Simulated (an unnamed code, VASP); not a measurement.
One calculation of CaSiH6, two programs

```xyz
8
Lattice="3.1506 1.8190 1.9596 -3.1506 1.8190 1.9596 0.0000 -3.6380 1.9596" Properties=species:S:1:pos:R:3 pbc="T T T"
Ca    0.0000    0.0000    0.0000
Si    0.0000    0.0000    2.9394
H     0.9834    0.8054    1.9906
H     0.2058   -1.2543    1.9906
H     1.1892   -0.4489    3.8883
H    -0.2058    1.2543    3.8883
H    -0.9834   -0.8054    3.8883
H    -1.1892    0.4489    1.9906
```

Alike in both runs: task single point; functional r2SCAN; dispersion rVV10; k mesh 8 × 8 × 8; occupations fermi-dirac, width 0.03 eV; no spin polarisation.

|  | VASP | unnamed code |
| --- | --- | --- |
| version | VASP 6.6.1 | unnamed code |
| potentials or method | VASP PAW PBE potentials, release 64 (Ca_sv, Si, H) | plane waves, PAW |
| plane-wave cutoff (eV) | 520 | 500 |
| valence electrons in the cell | 20 | 20 |

```tsv
	VASP	unnamed code	unnamed code less VASP
gap on the k mesh at the Fermi level (eV)	2.21	2.21	-0.003
pressure (GPa)	-0.1	0.0	+0.06
traceless stress, the component that is largest in VASP (GPa)	0.17	0.02	-0.145
rms of the force components (eV/Å)	0.008	0.001	-0.0074
```

VASP's potentials were made for PBE, not for r2SCAN. Atom by atom the forces differ by 0.008 eV/Å (rms over components).

How long it took:

- unnamed code: 23 s of wall time on 4 threads of an Intel Xeon at 2.5 GHz (Skylake/Cascade Lake), started by `dft run input.yaml --threads 4 --pin off --max-ram 4608MiB --backend cpu --events-out ev --progress --plain --runs-dir out`.

Each run was timed once on a shared host, so it is rough. A time includes anything else that the run computed. The unnamed code was a development build. These times show the scale of the cost.
